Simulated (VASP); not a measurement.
Input of a VASP 6.6.1 run:

INCAR

```
SYSTEM = KCl
PREC     = Accurate       ! precision mode
ENCUT    = 500            ! plane-wave cutoff, eV
EDIFF    = 1E-6           ! SCF threshold, eV
ISMEAR   = 0              ! smearing method
SIGMA    = 0.01           ! smearing width, eV
LREAL    = .False.        ! projectors in reciprocal space
LASPH    = .True.         ! aspherical terms in the spheres
NELM     = 120            ! most SCF steps
ALGO     = Normal         ! electronic algorithm
ISIF     = 2              ! what is computed and relaxed
LWAVE    = .False.        ! write WAVECAR
LCHARG   = .False.        ! write CHGCAR
GGA      = PE             ! functional
NBANDS   = 15             ! bands
GGA_COMPAT= .False.
```

The input KPOINTS:

```
regular mesh
0
Gamma
  8 8 8
  0 0 0
```

Contents of POSCAR:

```
KCl
1.0
    3.7708085932      0.0000000000      0.0000000000
    0.0000000000      3.7708085932      0.0000000000
    0.0000000000      0.0000000000      3.7708085932
K Cl
1 1
Direct
    0.0000000000      0.0000000000      0.0000000000
    0.5000000000      0.5000000000      0.5000000000
```

Potentials or basis: VASP PAW PBE potentials, release 64 (K_sv, Cl).

The run is started by

```bash
$ cat potpaw_PBE.64/K_sv/POTCAR potpaw_PBE.64/Cl/POTCAR > POTCAR
$ mpirun -np 1 vasp_std > vasp.out
```

Estimate the band gap on the k mesh.

5.03 eV (least direct gap 5.24 eV).

Estimate the pressure.

1.1 GPa.

A k mesh can miss the band edges. Expect the measured gap to be larger: semilocal functionals such as PBE lack the derivative discontinuity.

The PBE single point behind this (2 atoms in its input) needed 34 s of wall time on one MPI rank of Intel Xeon 8259CL. The host was shared with other jobs.
